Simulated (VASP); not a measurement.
# As (P6_3/mmc) in VASP: notebook

The runs below take As through single point, relaxation of cell and atoms, with PBEsol.

Everything below comes from runs of VASP 6.6.1. Logs are shortened: lines on timing, memory, paths and dates and some standing lists are left out, and cuts for length are marked.

### 1 The cell of the first run

The structure is hexagonal, space group P6_3/mmc (No. 194). Conventional cell: a = 2.933 Å, b = 2.933 Å, c = 9.887 Å, α = 90.00°, β = 90.00°, γ = 120.00°. Within 3.9 Å of As (site symmetry -3m) lie 12 As at 2.93 to 3.00 Å. Within 3.9 Å of As (site symmetry -6m2) lie 12 As at 2.93 to 3.00 Å.

This isn't the form of As at room conditions, which is rhombohedral.

### 2 Single point, PBEsol

The input, INCAR:

```
SYSTEM = As
  PREC = Accurate
  ENCUT = 500
  EDIFF = 1E-6
  ISMEAR = -1
  SIGMA = 0.1
  LREAL = .FALSE.
  LASPH = .TRUE.
  NELM = 120
  ALGO = Normal
  ISIF = 2
  LWAVE = .FALSE.
  LCHARG = .FALSE.
  GGA = PS
  NBANDS = 18
  GGA_COMPAT = .FALSE.
```

The input, KPOINTS:

```
regular mesh
0
G
  12 12 4
  0 0 0
```

The input, POSCAR:

```
As
1.0
    2.9333990087      0.0000000000      0.0000000000
   -1.4666995043      2.5403980610      0.0000000000
    0.0000000000      0.0000000000      9.8872795742
As
4
Direct
    0.0000000000      0.0000000000      1.0000000000
    0.0000000000      0.0000000000      0.5000000000
    0.3333333333      0.6666666667      0.2500000000
    0.6666666667      0.3333333333      0.7500000000
```

Potentials or basis: VASP PAW PBE potentials, release 64 (As).

On the command line:

```console
$ cat potpaw_PBE.64/As/POTCAR > POTCAR
$ mpirun -np 1 vasp_std > vasp.out
```

OUTCAR:

```text
SYSTEM = As
   PREC = Accurate
   ENCUT = 500
   EDIFF = 1E-6
   ISMEAR = -1
   LREAL = .FALSE.
   LASPH = .TRUE.
   NELM = 120
   ISIF = 2
   GGA = PS

 ion  position               nearest neighbor table
   1  0.000  0.000  0.000-
   2  0.000  0.000  0.500-
   3  0.333  0.667  0.250-
   4  0.667  0.333  0.750-

  LATTYP: Found a hexagonal cell.
 ALAT       =     2.9333990087
 C/A-ratio  =     3.3705880260

  Lattice vectors:

 A1 = (   2.9333990087,   0.0000000000,   0.0000000000)
 A2 = (  -1.4666995043,   2.5403980610,   0.0000000000)
 A3 = (   0.0000000000,   0.0000000000,   9.8872795742)

Analysis of symmetry for initial positions (statically):
=====================================================================
 Subroutine PRICEL returns:
 Original cell was already a primitive cell.

 Routine SETGRP: Setting up the symmetry group for a
 hexagonal supercell.

 Subroutine GETGRP returns: Found 24 space group operations
 (whereof 12 operations were pure point group operations)
 out of a pool of 24 trial point group operations.

The static configuration has the point symmetry D_3d.
 The point group associated with its full space group is D_6h.

Analysis of symmetry for dynamics (positions and initial velocities):
=====================================================================
 Subroutine PRICEL returns:
 Original cell was already a primitive cell.

 Routine SETGRP: Setting up the symmetry group for a
 hexagonal supercell.

 Subroutine GETGRP returns: Found 24 space group operations
 (whereof 12 operations were pure point group operations)
 out of a pool of 24 trial point group operations.

The dynamic configuration has the point symmetry D_3d.
 The point group associated with its full space group is D_6h.

 Subroutine INISYM returns: Found 24 space group operations
 (whereof 12 operations are pure point group operations),
 and found     1 'primitive' translations

----------------------------------------------------------------------------------------

                                     Primitive cell

  volume of cell :      73.6800
[... 86 lines left out ...]
   ICHARG =      2    charge: 1-file 2-atom 10-const
   ISPIN  =      1    spin polarized calculation?
   LNONCOLLINEAR =      F non collinear calculations
   LSORBIT =      F    spin-orbit coupling
   LASPH  =      T    aspherical Exc in radial PAW
   ENCUT  =  500.0 eV  36.75 Ry    6.06 a.u.   5.35  5.35 18.03*2*pi/ulx,y,z
   NELM   =    120;   NELMIN=  2; NELMDL= -5     # of ELM steps
   EDIFF  = 0.1E-05   stopping-criterion for ELM
   LREAL  =      F    real-space projection
   EDIFFG = 0.1E-04   stopping-criterion for IOM
   NSW    =      0    number of steps for IOM
   IBRION =     -1    ionic relax: 0-MD 1-quasi-New 2-CG
   NFREE  =      0    steps in history (QN), initial steepest desc. (CG)
   ISIF   =      2    stress and relaxation
   ISYM   =      2    0-nonsym 1-usesym 2-fastsym
   POTIM  = 0.5000    time-step for ionic-motion
   TEBEG  =    0.0;   TEEND  =   0.0 temperature during run
   PSTRESS=    0.0 pullay stress
   NELECT =      20.0000    total number of electrons
   NUPDOWN=      -1.0000    fix difference up-down
   EMIN   =  10.00;   EMAX   =-10.00  energy-range for DOS
   EFERMI =   0.00;   METHOD = LEGACY
   ISMEAR =    -1;   SIGMA  =   0.10  broadening in eV -4-tet -1-fermi 0-gaus
   EFERMI_NEDOS =   21; number of points for ismear=-14 and -15
   IALGO  =     38    algorithm
   IMIX   =      4    mixing-type and parameters
     AMIX     =   0.40;   BMIX     =  1.00
     AMIX_MAG =   1.60;   BMIX_MAG =  1.00
  volume/ion in A,a.u.               =      18.42       124.30
  Fermi-wavevector in a.u.,A,eV,Ry     =   1.059990  2.003090 15.287205  1.123578
  Thomas-Fermi vector in A             =   2.195355
   LORBIT       =      0    0 simple, 1 ext, 2 COOP (PROOUT), +10 PAW based schemes
   GGA     = PS    functional components
   LHFCALC =     F    Hartree Fock is set to
   AEXX    =    0.0000 exact exchange contribution
   IVDW    =     0    specifies the selected vdW correction
   LEPSILON=     F    determine dielectric tensor
   LRPA    =     F    only Hartree local field effects (RPA)
 non-spin polarized calculation
  energy-cutoff  :      500.00
  volume of cell :       73.68
 maximum number of plane-waves:      1908
 NGX is ok and might be reduce to    24

 number of electron      19.9999997 magnetization

 Free energy of the ion-electron system (eV)
  ---------------------------------------------------
  ext. energy  EPLUGINS =         0.00000000
  ---------------------------------------------------
  free energy    TOTEN  =       -18.69419064 eV

  energy without entropy =      -18.63663776  energy(sigma->0) =      -18.66541420

 E-fermi :   6.8076     XC(G=0): -11.0130

 val. band max:        6.7828787313   @ k =   0.4167   0.0833   0.2500
 cond. band min:       6.8280174817   @ k =   0.1667   0.0833   0.2500
 fundamental gap:      0.0451387504
 Fermi energy:         6.8075812192

 k-point     1 :       0.0000    0.0000    0.0000
  band No.  band energies     occupation
      1      -8.6606      2.00000
      2      -7.2492      2.00000
      3      -7.2395      2.00000
      4      -4.3707      2.00000
      5      -0.2837      2.00000
      6       5.3954      2.00000
[... 481 lines left out ...]
      5       2.0962      2.00000
      6       2.7836      2.00000
[... 10 lines left out ...]
     17      13.2458      0.00000
     18      13.7385      0.00000

 [... further k-points ...]

------------------------ aborting loop because EDIFF is reached ----------------------------------------

  FORCE on cell =-STRESS in cart. coord.  units (eV):
  Direction    XX          YY          ZZ          XY          YZ          ZX
  --------------------------------------------------------------------------------------
  -------------------------------------------------------------------------------------
  Total        0.1100738      0.1100738      0.0850465      0.0000000      0.0000000      0.0000000
  in kB        2.3935626      2.3935626      1.8493414      0.0000000      0.0000000      0.0000000
  external PRESSURE =       2.2121555 kB  Pullay stress =       0.0000000 kB

 VOLUME and BASIS-vectors are now :
 -----------------------------------------------------------------------------
  energy-cutoff  :      500.00
  volume of cell :       73.68
      direct lattice vectors                 reciprocal lattice vectors
     2.933399009  0.000000000  0.000000000     0.340901458  0.196819549  0.000000000
    -1.466699504  2.540398061  0.000000000     0.000000000  0.393639097  0.000000000
     0.000000000  0.000000000  9.887279574     0.000000000  0.000000000  0.101140055

 POSITION                                       TOTAL-FORCE (eV/Angst)
 -----------------------------------------------------------------------------------
      0.00000      0.00000      0.00000         0.000000      0.000000      0.000000
      0.00000      0.00000      4.94364         0.000000      0.000000      0.000000
     -0.00000      1.69360      2.47182        -0.000000      0.000000     -0.000000
      1.46670      0.84680      7.41546         0.000000     -0.000000      0.000000
 -----------------------------------------------------------------------------------
    total drift:                               -0.000000      0.000000      0.000000

  FREE ENERGIE OF THE ION-ELECTRON SYSTEM (eV)
  ---------------------------------------------------
  free  energy   TOTEN  =       -18.6941906369 eV

  energy  without entropy=      -18.6366377571  energy(sigma->0) =      -18.66541420
```

Wall time 51 s (1 thread of Intel Xeon (Emerald Rapids), shared host); peak memory 0.21 GiB.

Results:

* Free energy: -18.6942 eV
* Pressure: 0.2 GPa
* Band gap on the k mesh: zero (bands 10 and 11 overlap by 8.40 eV)

Caveat: the PAW data sets were made with another functional, which shifts forces and pressure a little.

### 3 Relaxation of cell and atoms, PBEsol

This run uses another cell than the first one, of 18.30 Å³/atom.

The input, INCAR:

```
PREC = Accurate
ENCUT = 500
EDIFF = 1E-7
ISMEAR = -1
SIGMA = 0.1
LREAL = F
LASPH = T
NELM = 120
ALGO = Normal
ISIF = 3
LWAVE = F
LCHARG = F
GGA = PS
IBRION = 2
NSW = 80
EDIFFG = -0.01
GGA_COMPAT = F
NELMIN = 4
```

The input, KPOINTS:

```
Automatic mesh
0
Gamma
  12 12 4
```

The input, POSCAR:

```
As
1.0
    2.9579811701      0.0000000000      0.0000000000
   -1.4789905850      2.5616868372      0.0000000000
    0.0000000000      0.0000000000      9.6607665014
As
4
Direct
    0.0000000000      0.0000000000      0.0000000000
    0.0000000000      0.0000000000      0.5000000000
    0.3333333333      0.6666666667      0.2500000000
    0.6666666667      0.3333333333      0.7500000000
```

Potentials or basis: VASP PAW PBE potentials, release 64 (As).

On the command line:

```console
$ cat potpaw_PBE.64/As/POTCAR > POTCAR
$ mpirun -np 1 vasp_std > vasp.out
```

It took 3 min on 1 thread of Intel Xeon (Emerald Rapids), shared host; peak memory 0.22 GiB.

The run converged. Its results:

```
Free energy                           : -18.6943 eV
Relaxed volume                        : 18.46 Å³/atom
Relaxed cell                          : a = 2.936 Å, b = 2.936 Å, c = 9.891 Å, α = 90.00°, β = 90.00°, γ = 120.00°
Space group after relaxing (to 0.1 Å) : P6_3/mmc (No. 194)
Energy gained by relaxing             : 2.9 meV/atom
Ionic steps                           : 7
Pressure after relaxing               : 0.0 GPa
```

Step by step:
```csv
step,energy change (eV),largest force (eV/Å),pressure (GPa),volume (Å³)
1,0.0000,0.0000,0.76,73.20
2,-0.0067,0.0000,-0.40,74.12
3,-0.0070,0.0000,-0.75,74.40
4,-0.0115,0.0000,-0.29,74.07
5,-0.0117,0.0000,-0.16,73.99
6,-0.0117,0.0000,0.06,73.81
7,-0.0117,0.0000,0.00,73.86
```

Final structure:
```xyz
4
Lattice="2.9364 0.0000 0.0000 -1.4682 2.5430 0.0000 0.0000 0.0000 9.8913" Properties=species:S:1:pos:R:3 pbc="T T T"
As    0.0000    0.0000    0.0000
As    0.0000    0.0000    4.9457
As    0.0000    1.6953    2.4728
As    1.4682    0.8477    7.4185
```

Levels at points of the mesh, in eV from the Fermi level:
| k point | band 6 | band 7 | band 8 | band 9 | band 10 | band 11 | band 12 | band 13 | band 14 |
| --- | --- | --- | --- | --- | --- | --- | --- | --- | --- |
| (0.00, 0.00, 0.00) | -1.40 | -1.40 | 4.56 | 4.56 | 5.24 | 5.24 | 5.32 | 5.32 | 5.56 |
| (0.50, 0.00, 0.00) | -6.45 | -4.76 | -4.23 | -2.11 | -1.21 | 0.83 | 1.92 | 2.12 | 2.13 |
| (0.00, 0.00, 0.50) | -5.12 | 2.83 | 2.83 | 4.76 | 4.76 | 4.76 | 4.76 | 5.89 | 5.89 |
| (0.50, 0.00, 0.50) | -6.11 | -5.33 | -5.33 | -0.53 | -0.53 | 1.17 | 1.17 | 1.17 | 1.17 |

Caveat: the highest band is partly filled, so the run has too few bands; the PAW data sets were made with another functional, which shifts forces and pressure a little.

The gap in the log of VASP goes by the Fermi energy; the results here count the filled bands.